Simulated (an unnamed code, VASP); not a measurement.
**Te2Mo: VASP beside the unnamed code**

```
CELL_PARAMETERS angstrom
3.46993 0.00000 0.00000
-1.73496 3.00505 0.00000
0.00000 0.00000 25.12851
ATOMIC_POSITIONS crystal
Te 0.39399 0.71107 0.06521
Te 0.60238 0.28627 0.79189
Te 0.60601 0.28893 0.93479
Te 0.39762 0.71373 0.20811
Mo 0.27119 0.62117 0.86323
Mo 0.72881 0.37883 0.13677
```

Change from the starting cell: mode 4 (20.3 1/cm) frozen in, largest displacement -0.200 Å.

Alike in both runs: task single point; functional LDA; k mesh 12 × 12 × 2; occupations gaussian, width 0.05 eV; no spin polarisation.

|  | VASP | unnamed code |
| --- | --- | --- |
| version | VASP 6.6.1 | unnamed code |
| potentials or method | VASP PAW LDA potentials, release 64 (Te, Mo_sv) | scalar-relativistic, plane waves, PAW |
| plane-wave cutoff (eV) | 520 | 420 |
| valence electrons in the cell | 52 | 92 |

VASP gave:

```
gap on the k mesh at the Fermi level (eV) : 0.92
least direct gap on the mesh (eV)         : 1.18
rms of the force components (eV/Å)        : 0.027
```

Task: Which values does the unnamed code return?

Result: gap on the k mesh at the Fermi level (eV): 0.93; least direct gap on the mesh (eV): 1.17; rms of the force components (eV/Å): 0.021.

LDA's correlation is that of Perdew and Zunger in VASP and of Perdew and Wang (1992) in the unnamed code. Atom by atom the forces differ by 0.027 eV/Å (rms over components). VASP's potentials hold 52 valence electrons a cell and the unnamed code's 92, so a difference there can come from the potentials and not from the codes. The unnamed code's warnings: xc potential rough in thin density.

Spin-orbit coupling is off throughout.

How long it took:

|  | VASP | unnamed code |
| --- | --- | --- |
| wall time | not given | 78 s |
| run on | 4 cores (one MPI rank each) | 2 threads |
| processor | virtual AMD Turin | AMD EPYC 7R43 (Zen 3) |
| launch command | `mpirun -np 4 vasp_std > vasp.out` | `dft run input.yaml --threads 2 --pin off --max-ram 5120MiB --backend cpu --events-out ev --progress --plain --runs-dir out` |

Each time is that of a single run on a shared host, so it is rough. A time includes anything else that the run computed. The unnamed code was a development build.
